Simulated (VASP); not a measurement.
# MoSeS in VASP: single point with PBEsol+D3(BJ)

Aim: the single point of MoSeS with PBEsol+D3(BJ).

Everything below comes from runs of VASP 6.6.1. Logs are shortened: lines on timing, memory, paths and dates and some standing lists are left out, and cuts for length are marked.

### Step 1. The cell of the first run

The cell holds a slab with vacuum, 3 atoms: a = 3.203 Å, b = 3.203 Å, c = 25.980 Å, α = 90.00°, β = 90.00°, γ = 120.00°.

### Step 2. Single point, PBEsol+D3(BJ)

File INCAR:

```
  ALGO = Normal
  DIPOL = 0.5 0.5 0.349
  EDIFF = 1E-6
  ENCUT = 400
  GGA = PS
  GGA_COMPAT = F
  IDIPOL = 3
  ISIF = 2
  ISMEAR = 0
  IVDW = 12
  LASPH = T
  LCHARG = F
  LDIPOL = T
  LREAL = F
  LWAVE = F
  NBANDS = 20
  NELM = 120
  NELMDL = -8
  PREC = Accurate
  SIGMA = 0.04
```

File KPOINTS:

```
k-points
0
Gamma
  12 12 1
```

File POSCAR:

```
MoSeS
1.0
    3.2029782152      0.0000000000      0.0000000000
   -1.6014891076      2.7738605021      0.0000000000
    0.0000000000      0.0000000000     25.9800000000
S Mo Se
1 1 1
Direct
    0.6666666667      0.3333333333      0.2884534498
    0.3333333333      0.6666666667      0.3470067438
    0.6666666667      0.3333333333      0.4121208288
```

Potentials or basis: VASP PAW PBE potentials, release 64 (S, Mo_sv, Se).

Launch:

```bash
$ cat potpaw_PBE.64/S/POTCAR potpaw_PBE.64/Mo_sv/POTCAR potpaw_PBE.64/Se/POTCAR > POTCAR
$ mpirun -np 1 vasp_std > vasp.out
```

OUTCAR:

```text
EDIFF = 1E-6
   ENCUT = 400
   GGA = PS
   ISIF = 2
   ISMEAR = 0
   IVDW = 12
   LASPH = T
   LREAL = F
   NELM = 120
   NELMDL = -8
   PREC = Accurate
 IVDW          = 12

 ion  position               nearest neighbor table
   1  0.667  0.333  0.288-   2 2.39   2 2.39   2 2.39
   2  0.333  0.667  0.347-   1 2.39   1 2.39   1 2.39   3 2.51   3 2.51   3 2.51
   3  0.667  0.333  0.412-   2 2.51   2 2.51   2 2.51

  LATTYP: Found a hexagonal cell.
 ALAT       =     3.2029782152
 C/A-ratio  =     8.1112009681

  Lattice vectors:

 A1 = (   3.2029782152,   0.0000000000,   0.0000000000)
 A2 = (  -1.6014891076,   2.7738605021,   0.0000000000)
 A3 = (   0.0000000000,   0.0000000000,  25.9800000000)

Analysis of symmetry for initial positions (statically):
=====================================================================
 Subroutine PRICEL returns:
 Original cell was already a primitive cell.

 Routine SETGRP: Setting up the symmetry group for a
 hexagonal supercell.

 Subroutine GETGRP returns: Found  6 space group operations
 (whereof  6 operations were pure point group operations)
 out of a pool of 24 trial point group operations.

The static configuration has the point symmetry C_3v.

Analysis of symmetry for dynamics (positions and initial velocities):
=====================================================================
 Subroutine PRICEL returns:
 Original cell was already a primitive cell.

 Routine SETGRP: Setting up the symmetry group for a
 hexagonal supercell.

 Subroutine GETGRP returns: Found  6 space group operations
 (whereof  6 operations were pure point group operations)
 out of a pool of 24 trial point group operations.

The dynamic configuration has the point symmetry C_3v.

 Subroutine INISYM returns: Found  6 space group operations
 (whereof  6 operations are pure point group operations),
 and found     1 'primitive' translations

----------------------------------------------------------------------------------------

                                     Primitive cell

  volume of cell :     230.8223

  direct lattice vectors                    reciprocal lattice vectors
     3.202978215  0.000000000  0.000000000     0.312209429  0.180254198  0.000000000
    -1.601489108  2.773860502  0.000000000     0.000000000  0.360508396  0.000000000
     0.000000000  0.000000000 25.980000000     0.000000000  0.000000000  0.038491147

  length of vectors
     3.202978215  3.202978215 25.980000000     0.360508396  0.360508396  0.038491147

  position of ions in fractional coordinates (direct lattice)
     0.666666667  0.333333333  0.288453450
     0.333333333  0.666666667  0.347006744
     0.666666667  0.333333333  0.412120829

  ion indices of the primitive-cell ions
   primitive index   ion index
                 1           1
                 2           2
                 3           3

----------------------------------------------------------------------------------------

 KPOINTS: k-points

Automatic generation of k-mesh.
 Grid dimensions read from file:
 generate k-points for:   12   12    1

 Generating k-lattice:

  Cartesian coordinates                     Fractional coordinates (reciprocal lattice)
     0.026017452  0.015021183  0.000000000     0.083333333  0.000000000  0.000000000
     0.000000000  0.030042366  0.000000000     0.000000000  0.083333333  0.000000000
     0.000000000  0.000000000  0.038491147     0.000000000  0.000000000  1.000000000

  Length of vectors
     0.030042366  0.030042366  0.038491147

  Shift w.r.t. Gamma in fractional coordinates (k-lattice)
     0.000000000  0.000000000  0.000000000

 Subroutine IBZKPT returns following result:
 ===========================================

 Found     19 irreducible k-points:

 Following reciprocal coordinates:
            Coordinates               Weight
  0.000000  0.000000  0.000000      1.000000
  0.083333 -0.000000  0.000000      6.000000
  0.166667 -0.000000  0.000000      6.000000
  0.250000  0.000000  0.000000      6.000000
  0.333333 -0.000000  0.000000      6.000000
  0.416667  0.000000  0.000000      6.000000
[... 11 lines left out ...]
  0.333333  0.250000  0.000000     12.000000
  0.333333  0.333333  0.000000      2.000000
   k-points           NKPTS =     19   k-points in BZ     NKDIM =     19   number of bands    NBANDS=     20
   number of dos      NEDOS =    301   number of ions     NIONS =      3
   total plane-waves  NPLWV = 103680
   dimension x,y,z NGX =    24 NGY =   24 NGZ =  180
   dimension x,y,z NGXF=    48 NGYF=   48 NGZF=  360
   ions per type =               1   1   1
   NGX,Y,Z   is equivalent  to a cutoff of  12.46, 12.46, 11.52 a.u.
   NGXF,Y,Z  is equivalent  to a cutoff of  24.91, 24.91, 23.04 a.u.
 SYSTEM =  unknown system
   PREC   = accura    normal or accurate (medium, high low for compatibility)
   ISTART =      0    job   : 0-new  1-cont  2-samecut
   ICHARG =      2    charge: 1-file 2-atom 10-const
   ISPIN  =      1    spin polarized calculation?
   LNONCOLLINEAR =      F non collinear calculations
   LSORBIT =      F    spin-orbit coupling
   LASPH  =      T    aspherical Exc in radial PAW
   ENCUT  =  400.0 eV  29.40 Ry    5.42 a.u.   5.22  5.22 42.37*2*pi/ulx,y,z
   NELM   =    120;   NELMIN=  2; NELMDL= -8     # of ELM steps
   EDIFF  = 0.1E-05   stopping-criterion for ELM
   LREAL  =      F    real-space projection
   EDIFFG = 0.1E-04   stopping-criterion for IOM
   NSW    =      0    number of steps for IOM
   IBRION =     -1    ionic relax: 0-MD 1-quasi-New 2-CG
   NFREE  =      0    steps in history (QN), initial steepest desc. (CG)
   ISIF   =      2    stress and relaxation
   ISYM   =      2    0-nonsym 1-usesym 2-fastsym
   POTIM  = 0.5000    time-step for ionic-motion
   TEBEG  =    0.0;   TEEND  =   0.0 temperature during run
   PSTRESS=    0.0 pullay stress
   NELECT =      26.0000    total number of electrons
   NUPDOWN=      -1.0000    fix difference up-down
   EMIN   =  10.00;   EMAX   =-10.00  energy-range for DOS
   EFERMI =   0.00;   METHOD = LEGACY
   ISMEAR =     0;   SIGMA  =   0.04  broadening in eV -4-tet -1-fermi 0-gaus
   EFERMI_NEDOS =   21; number of points for ismear=-14 and -15
   IALGO  =     38    algorithm
   IMIX   =      4    mixing-type and parameters
     AMIX     =   0.40;   BMIX     =  1.00
     AMIX_MAG =   1.60;   BMIX_MAG =  1.00
  volume/ion in A,a.u.               =      76.94       519.22
  Fermi-wavevector in a.u.,A,eV,Ry     =   0.790630  1.494074  8.504948  0.625096
  Thomas-Fermi vector in A             =   1.896010
   LORBIT       =      0    0 simple, 1 ext, 2 COOP (PROOUT), +10 PAW based schemes
   GGA     = PS    functional components
   LHFCALC =     F    Hartree Fock is set to
   AEXX    =    0.0000 exact exchange contribution
   IVDW    =    12    specifies the selected vdW correction
   LEPSILON=     F    determine dielectric tensor
   LRPA    =     F    only Hartree local field effects (RPA)
 non-spin polarized calculation
 Gauss-broadening in eV      SIGMA  =   0.04
  energy-cutoff  :      400.00
  volume of cell :      230.82
 maximum number of plane-waves:      4224
 NGX is ok and might be reduce to    24
   NGX = 11   NGY = 11   NGZ = 85

 dipolmoment           0.000000      0.000000      0.000015 electrons x Angstroem

 number of electron      25.9999999 magnetization

 dipolmoment           0.000000      0.000000     -0.034414 electrons x Angstroem

 Free energy of the ion-electron system (eV)
  ---------------------------------------------------
  ext. energy  EPLUGINS =         0.00000000
  ---------------------------------------------------
  free energy    TOTEN  =       -22.47960354 eV

  energy without entropy =      -22.47960354  energy(sigma->0) =      -22.47960354

 E-fermi :  -2.5445     XC(G=0):  -3.0488

 val. band max:       -2.7242464632   @ k =   0.3333   0.3333   0.0000
 cond. band min:      -1.0271541099   @ k =   0.3333   0.3333   0.0000
 fundamental gap:      1.6970923533
 Fermi energy:        -2.5445148678

 k-point     1 :       0.0000    0.0000    0.0000
  band No.  band energies     occupation
      1     -63.3754      2.00000
      2     -37.5957      2.00000
      3     -37.3543      2.00000
      4     -37.3543      2.00000
      5     -17.1023      2.00000
      6     -15.7170      2.00000
[... 12 lines left out ...]
     19       2.9193      0.00000
     20       2.9631      0.00000

 k-point     2 :       0.0833   -0.0000    0.0000
  band No.  band energies     occupation
      1     -63.3730      2.00000
      2     -37.5907      2.00000
      3     -37.3789      2.00000
      4     -37.3599      2.00000
      5     -16.9978      2.00000
      6     -15.6661      2.00000
[... 12 lines left out ...]
     19       3.0920      0.00000
     20       3.1080      0.00000

 k-point     3 :       0.1667   -0.0000    0.0000
  band No.  band energies     occupation
      1     -63.3666      2.00000
      2     -37.5772      2.00000
      3     -37.4454      2.00000
      4     -37.3751      2.00000
      5     -16.6987      2.00000
      6     -15.5210      2.00000
[... 12 lines left out ...]
     19       3.4995      0.00000
     20       3.5147      0.00000

 k-point     4 :       0.2500    0.0000    0.0000
  band No.  band energies     occupation
      1     -63.3577      2.00000
      2     -37.5585      2.00000
      3     -37.5351      2.00000
      4     -37.3958      2.00000
      5     -16.2507      2.00000
      6     -15.3068      2.00000
[... 314 lines left out ...]
 k-point    18 :       0.3333    0.2500    0.0000
  band No.  band energies     occupation
      1     -63.3368      2.00000
      2     -37.6497      2.00000
      3     -37.5399      2.00000
      4     -37.5144      2.00000
      5     -14.9357      2.00000
      6     -14.6523      2.00000
[... 12 lines left out ...]
     19       5.2389      0.00000
     20       6.3625      0.00000

 k-point    19 :       0.3333    0.3333    0.0000
  band No.  band energies     occupation
      1     -63.3356      2.00000
      2     -37.6234      2.00000
      3     -37.5811      2.00000
      4     -37.5119      2.00000
      5     -14.8536      2.00000
      6     -14.6006      2.00000
[... 12 lines left out ...]
     19       4.4833      0.00000
     20       6.7399      0.00000

------------------------ aborting loop because EDIFF is reached ----------------------------------------

 vacuum level on the upper side and lower side of the slab       (xc-potential included)        -0.350         0.336

 Edisp (eV)   -0.79815

 E8    (eV) :    -0.5346

  FORCE on cell =-STRESS in cart. coord.  units (eV):
  Direction    XX          YY          ZZ          XY          YZ          ZX
  --------------------------------------------------------------------------------------
  -------------------------------------------------------------------------------------
  Total      -0.76480    -0.76480     0.05696     0.00000     0.00000     0.00000
  in kB      -5.30862    -5.30862     0.39540     0.00000     0.00000     0.00000
  external pressure =       -3.41 kB  Pullay stress =        0.00 kB

 VOLUME and BASIS-vectors are now :
 -----------------------------------------------------------------------------
  energy-cutoff  :      400.00
  volume of cell :      230.82
      direct lattice vectors                 reciprocal lattice vectors
     3.202978215  0.000000000  0.000000000     0.312209429  0.180254198  0.000000000
    -1.601489108  2.773860502  0.000000000     0.000000000  0.360508396  0.000000000
     0.000000000  0.000000000 25.980000000     0.000000000  0.000000000  0.038491147

 POSITION                                       TOTAL-FORCE (eV/Angst)
 -----------------------------------------------------------------------------------
      1.60149      0.92462      7.49402         0.000000     -0.000000     -0.018136
     -0.00000      1.84924      9.01524        -0.000000      0.000000     -0.068985
      1.60149      0.92462     10.70690         0.000000     -0.000000      0.087121
 -----------------------------------------------------------------------------------
    total drift:                                0.000000     -0.000000     -0.000040

  FREE ENERGIE OF THE ION-ELECTRON SYSTEM (eV)
  ---------------------------------------------------
  free  energy   TOTEN  =       -23.2777544813 eV

  energy  without entropy=      -23.2777544813  energy(sigma->0) =      -23.27775448

 vacuum level on the upper side and lower side of the slab         2.593         3.294
```

It took 1.8 min on 1 thread of Intel Xeon 8481C, shared host; peak memory 0.32 GiB.

Results:

| Item | Value |
| --- | --- |
| Free energy | -23.2778 eV |
| Largest force | 0.087 eV/Å |
| Band gap on the k mesh | 1.70 eV |
| Dispersion energy per atom | -0.266 eV |

Forces on the atoms (eV/Å):
```
S    0.000  0.000 -0.018
Mo   0.000  0.000 -0.069
Se   0.000  0.000  0.087
```

Caveat: the PAW data sets were made with another functional, which shifts forces and pressure a little.
